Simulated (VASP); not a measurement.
# MnPt2 (P-3m1) in VASP: settings compared, part 2 of 3

VASP 6.6.1. The steps go on from the part before.

### 4 Single point, PBE, collinear spin, ferromagnetic start

INCAR

```
PREC     = Accurate       # precision mode
ENCUT    = 520            # plane-wave cutoff, eV
EDIFF    = 1E-6           # SCF threshold, eV
ISMEAR   = 0              # smearing method
SIGMA    = 0.015          # smearing width, eV
LREAL    = F              # projectors in reciprocal space
LASPH    = T              # aspherical terms in the spheres
NELM     = 150            # most SCF steps
ALGO     = Normal         # electronic algorithm
ISIF     = 2              # what is computed and relaxed
LWAVE    = F              # write WAVECAR
LCHARG   = F              # write CHGCAR
ISPIN    = 2              # spin polarisation
MAGMOM   = 0 0 4          # initial moments
LORBIT   = 11             # projections on sites
LMAXMIX  = 4              # l up to which the mixer works
GGA      = PE             # functional
NBANDS   = 28             # bands
```

KPOINTS

```
Automatic mesh
0
Gamma
  11 11 4
```

POSCAR

```
MnPt2
1.0
    2.8584044518      0.0000000000      0.0000000000
   -1.4292022259      2.4754508696      0.0000000000
    0.0000000000      0.0000000000      6.5325040000
Pt Mn
2 1
Direct
    0.6666666667      0.3333333333      0.3162060000
    0.3333333333      0.6666666667      0.6837940000
    0.0000000000      0.0000000000      0.0000000000
```

Potentials or basis: VASP PAW PBE potentials, release 64 (Pt, Mn_pv).

The run is started by

```
> cat potpaw_PBE.64/Pt/POTCAR potpaw_PBE.64/Mn_pv/POTCAR > POTCAR
> mpirun -np 1 vasp_std > vasp.out
```

OUTCAR:

```text
PREC = Accurate
   ENCUT = 520
   EDIFF = 1E-6
   ISMEAR = 0
   LREAL = F
   LASPH = T
   NELM = 150
   ISIF = 2
   ISPIN = 2
   LORBIT = 11
   GGA = PE

 ion  position               nearest neighbor table
   1  0.667  0.333  0.316-   3 2.64   3 2.64   3 2.64   2 2.91   2 2.91   2 2.91
   2  0.333  0.667  0.684-   3 2.64   3 2.64   3 2.64   1 2.91   1 2.91   1 2.91
   3  0.000  0.000  0.000-   1 2.64   2 2.64   1 2.64   2 2.64   1 2.64   2 2.64

  LATTYP: Found a hexagonal cell.
 ALAT       =     2.8584044518
 C/A-ratio  =     2.2853672775

  Lattice vectors:

 A1 = (   2.8584044518,   0.0000000000,   0.0000000000)
 A2 = (  -1.4292022259,   2.4754508696,   0.0000000000)
 A3 = (   0.0000000000,   0.0000000000,   6.5325040000)

Analysis of symmetry for initial positions (statically):
=====================================================================
 Subroutine PRICEL returns:
 Original cell was already a primitive cell.

 Routine SETGRP: Setting up the symmetry group for a
 hexagonal supercell.

 Subroutine GETGRP returns: Found 12 space group operations
 (whereof 12 operations were pure point group operations)
 out of a pool of 24 trial point group operations.

The static configuration has the point symmetry D_3d.

Analysis of symmetry for dynamics (positions and initial velocities):
=====================================================================
 Subroutine PRICEL returns:
 Original cell was already a primitive cell.

 Routine SETGRP: Setting up the symmetry group for a
 hexagonal supercell.

 Subroutine GETGRP returns: Found 12 space group operations
 (whereof 12 operations were pure point group operations)
 out of a pool of 24 trial point group operations.

The dynamic configuration has the point symmetry D_3d.

Analysis of structural, dynamic, and magnetic symmetry:
=====================================================================
 Subroutine PRICEL returns:
 Original cell was already a primitive cell.

 Routine SETGRP: Setting up the symmetry group for a
 hexagonal supercell.

 Subroutine GETGRP returns: Found 12 space group operations
 (whereof 12 operations were pure point group operations)
 out of a pool of 24 trial point group operations.

The overall configuration has the point symmetry D_3d.

 Subroutine INISYM returns: Found 12 space group operations
 (whereof 12 operations are pure point group operations),
 and found     1 'primitive' translations

----------------------------------------------------------------------------------------

                                     Primitive cell

  volume of cell :      46.2230

  direct lattice vectors                    reciprocal lattice vectors
     2.858404452  0.000000000  0.000000000     0.349845523  0.201983407  0.000000000
    -1.429202226  2.475450870  0.000000000     0.000000000  0.403966814  0.000000000
     0.000000000  0.000000000  6.532504000     0.000000000  0.000000000  0.153080656

  length of vectors
     2.858404452  2.858404452  6.532504000     0.403966814  0.403966814  0.153080656

  position of ions in fractional coordinates (direct lattice)
     0.666666667  0.333333333  0.316206000
[... 67 lines left out ...]
   ions per type =               2   1
   NGX,Y,Z   is equivalent  to a cutoff of  13.96, 13.96, 12.72 a.u.
   NGXF,Y,Z  is equivalent  to a cutoff of  27.92, 27.92, 25.45 a.u.
 SYSTEM =  unknown system
   PREC   = accura    normal or accurate (medium, high low for compatibility)
   ISTART =      0    job   : 0-new  1-cont  2-samecut
   ICHARG =      2    charge: 1-file 2-atom 10-const
   ISPIN  =      2    spin polarized calculation?
   LNONCOLLINEAR =      F non collinear calculations
   LSORBIT =      F    spin-orbit coupling
   LASPH  =      T    aspherical Exc in radial PAW
   ENCUT  =  520.0 eV  38.22 Ry    6.18 a.u.   5.31  5.31 12.15*2*pi/ulx,y,z
   NELM   =    150;   NELMIN=  2; NELMDL= -5     # of ELM steps
   EDIFF  = 0.1E-05   stopping-criterion for ELM
   LREAL  =      F    real-space projection
[... 7 lines left out ...]
   TEBEG  =    0.0;   TEEND  =   0.0 temperature during run
   PSTRESS=    0.0 pullay stress
   NELECT =      33.0000    total number of electrons
   NUPDOWN=      -1.0000    fix difference up-down
   EMIN   =  10.00;   EMAX   =-10.00  energy-range for DOS
   EFERMI =   0.00;   METHOD = LEGACY
   ISMEAR =     0;   SIGMA  =   0.01  broadening in eV -4-tet -1-fermi 0-gaus
   EFERMI_NEDOS =   21; number of points for ismear=-14 and -15
   IALGO  =     38    algorithm
   IMIX   =      4    mixing-type and parameters
     AMIX     =   0.40;   BMIX     =  1.00
     AMIX_MAG =   1.60;   BMIX_MAG =  1.00
  volume/ion in A,a.u.               =      15.41       103.98
  Fermi-wavevector in a.u.,A,eV,Ry     =   1.463166  2.764983 29.128095  2.140855
  Thomas-Fermi vector in A             =   2.579293
   LORBIT       =     11    0 simple, 1 ext, 2 COOP (PROOUT), +10 PAW based schemes
   GGA     = PE    functional components
   LHFCALC =     F    Hartree Fock is set to
   AEXX    =    0.0000 exact exchange contribution
   IVDW    =     0    specifies the selected vdW correction
   LEPSILON=     F    determine dielectric tensor
   LRPA    =     F    only Hartree local field effects (RPA)
 spin polarized calculation
 Gauss-broadening in eV      SIGMA  =   0.01
  energy-cutoff  :      520.00
  volume of cell :       46.22
 maximum number of plane-waves:      1260
 NGX is ok and might be reduce to    24

 number of electron      32.9999989 magnetization       4.6311256

 Free energy of the ion-electron system (eV)
  ---------------------------------------------------
  ext. energy  EPLUGINS =         0.00000000
  ---------------------------------------------------
  free energy    TOTEN  =       -21.78899034 eV

  energy without entropy =      -21.78859778  energy(sigma->0) =      -21.78879406

 E-fermi :   9.5400     XC(G=0): -12.8412

 val. band max:        9.5393196533   @ k =   0.4545   0.0000   0.2500
 cond. band min:       9.5404272300   @ k =   0.4545   0.0000   0.0000
 fundamental gap:      0.0011075767
 Fermi energy:         9.5400149455

 spin component 1

 k-point     1 :       0.0000    0.0000    0.0000
  band No.  band energies     occupation
      1     -40.2482      1.00000
      2     -40.2440      1.00000
      3     -40.2440      1.00000
      4       0.2450      1.00000
      5       2.5685      1.00000
      6       3.6942      1.00000
[... 733 lines left out ...]
     27      23.5247      0.00000
     28      24.9983      0.00000

 [... further k-points ...]

 spin component 2

 k-point     1 :       0.0000    0.0000    0.0000
  band No.  band energies     occupation
      1     -36.2442      1.00000
      2     -36.1567      1.00000
      3     -36.1567      1.00000
      4       0.4947      1.00000
      5       2.7131      1.00000
      6       4.5000      1.00000
[... 733 lines left out ...]
     27      24.0829      0.00000
     28      25.4408      0.00000

 [... further k-points ...]

------------------------ aborting loop because EDIFF is reached ----------------------------------------

  FORCE on cell =-STRESS in cart. coord.  units (eV):
  Direction    XX          YY          ZZ          XY          YZ          ZX
  --------------------------------------------------------------------------------------
  -------------------------------------------------------------------------------------
  Total       -0.3792894     -0.3792894      0.4394499      0.0000000      0.0000000      0.0000000
  in kB      -13.1469091    -13.1469091     15.2321882      0.0000000      0.0000000      0.0000000
  external PRESSURE =      -3.6872100 kB  Pullay stress =       0.0000000 kB

 VOLUME and BASIS-vectors are now :
 -----------------------------------------------------------------------------
  energy-cutoff  :      520.00
  volume of cell :       46.22
      direct lattice vectors                 reciprocal lattice vectors
     2.858404452  0.000000000  0.000000000     0.349845523  0.201983407  0.000000000
    -1.429202226  2.475450870  0.000000000     0.000000000  0.403966814  0.000000000
     0.000000000  0.000000000  6.532504000     0.000000000  0.000000000  0.153080656

 POSITION                                       TOTAL-FORCE (eV/Angst)
 -----------------------------------------------------------------------------------
      1.42920      0.82515      2.06562         0.000000      0.000000      0.038856
     -0.00000      1.65030      4.46689        -0.000000     -0.000000     -0.038856
      0.00000      0.00000      0.00000         0.000000      0.000000      0.000000
 -----------------------------------------------------------------------------------
    total drift:                                0.000000     -0.000000     -0.000000

  FREE ENERGIE OF THE ION-ELECTRON SYSTEM (eV)
  ---------------------------------------------------
  free  energy   TOTEN  =       -21.7889903407 eV

  energy  without entropy=      -21.7885977814  energy(sigma->0) =      -21.78879406

 total charge

# of ion       s       p       d       tot
------------------------------------------
    1        0.650   0.531   8.050   9.230
    2        0.650   0.531   8.050   9.230
    3        0.319   6.266   4.964  11.549
--------------------------------------------------
tot          1.618   7.328  21.064  30.009

 magnetization (x)

# of ion       s       p       d       tot
------------------------------------------
    1       -0.018  -0.003   0.348   0.326
    2       -0.018  -0.003   0.348   0.326
    3        0.018   0.025   3.751   3.794
--------------------------------------------------
tot         -0.018   0.019   4.446   4.447
```

Wall time 4.1 min (1 thread of Oxide Virtual Turin-like, shared host); peak memory 0.23 GiB.

Results:

- Free energy: -21.7890 eV
- Pressure: -0.4 GPa
- Largest force: 0.039 eV/Å
- Net moment: 4.63 μB per cell
- Site moments: Pt +0.33; Mn +3.79 μB
- Valence electrons inside the program's atomic spheres: Pt 9.23; Mn 11.55

Forces in eV/Å, atoms in the order of the input:
```
Pt   0.000  0.000  0.039
Pt   0.000  0.000 -0.039
Mn   0.000  0.000  0.000
```

Stress tensor (GPa, compression positive):
```
-1.31  0.00  0.00
 0.00 -1.31  0.00
 0.00  0.00  1.52
```

Caveat: spin-orbit coupling is left out, which moves the levels of the heavy elements.

### 5 Single point, PBE, collinear spin, ferromagnetic start

INCAR

```
PREC = Accurate
ENCUT = 520
EDIFF = 1E-6
ISMEAR = 0
SIGMA = 0.016
LREAL = F
LASPH = T
NELM = 150
ALGO = Normal
ISIF = 2
LWAVE = F
LCHARG = F
ISPIN = 2
MAGMOM = 0 0 4
LORBIT = 11
LMAXMIX = 4
GGA = PE
NBANDS = 28
```

KPOINTS

```
regular mesh
0
Gamma
  11 11 4
```

POSCAR is that of step 4.

The run is started by

```
> cat potpaw_PBE.64/Pt/POTCAR potpaw_PBE.64/Mn_pv/POTCAR > POTCAR
> mpirun -np 1 vasp_std > vasp.out
```

Wall time 3.1 min (1 thread of Oxide Virtual Turin-like, shared host); peak memory 0.24 GiB.

Results (log left out):

```
Free energy                                           : -21.7890 eV
Pressure                                              : -0.4 GPa
Largest force                                         : 0.039 eV/Å
Net moment                                            : 4.63 μB per cell
Site moments                                          : Pt +0.33; Mn +3.79 μB
Valence electrons inside the program's atomic spheres : Pt 9.23; Mn 11.55
```

Forces on the atoms (eV/Å):
```
Pt   0.000  0.000  0.039
Pt   0.000  0.000 -0.039
Mn   0.000  0.000  0.000
```

Stress tensor (GPa, compression positive):
```
-1.32  0.00  0.00
 0.00 -1.32  0.00
 0.00  0.00  1.53
```

Levels at points of the mesh, in eV from the Fermi level:
Spin up:
| k point | band 15 | band 16 | band 17 | band 18 | band 19 | band 20 | band 21 | band 22 | band 23 | band 24 |
| --- | --- | --- | --- | --- | --- | --- | --- | --- | --- | --- |
| (0.00, 0.00, 0.00) | -2.18 | -1.59 | -1.59 | -1.08 | -1.08 | -0.83 | -0.83 | 10.06 | 11.11 | 15.01 |
| (0.00, 0.00, 0.50) | -1.77 | -1.77 | -1.76 | -1.76 | -0.15 | -0.15 | 0.27 | 6.05 | 14.30 | 14.90 |
Spin down:
```csv
k point,band 11,band 12,band 13,band 14,band 15,band 16,band 17,band 18,band 19,band 20
"(0.00, 0.00, 0.00)",-2.71,-2.36,-1.85,-1.85,-0.89,-0.89,0.75,1.36,1.36,2.21
"(0.00, 0.00, 0.50)",-3.02,-1.56,-1.56,-1.39,-1.39,0.32,0.51,1.41,1.41,2.37
```

Caveat: spin-orbit coupling is left out, which moves the levels of the heavy elements.

(Part 2 of 3 ends here.)
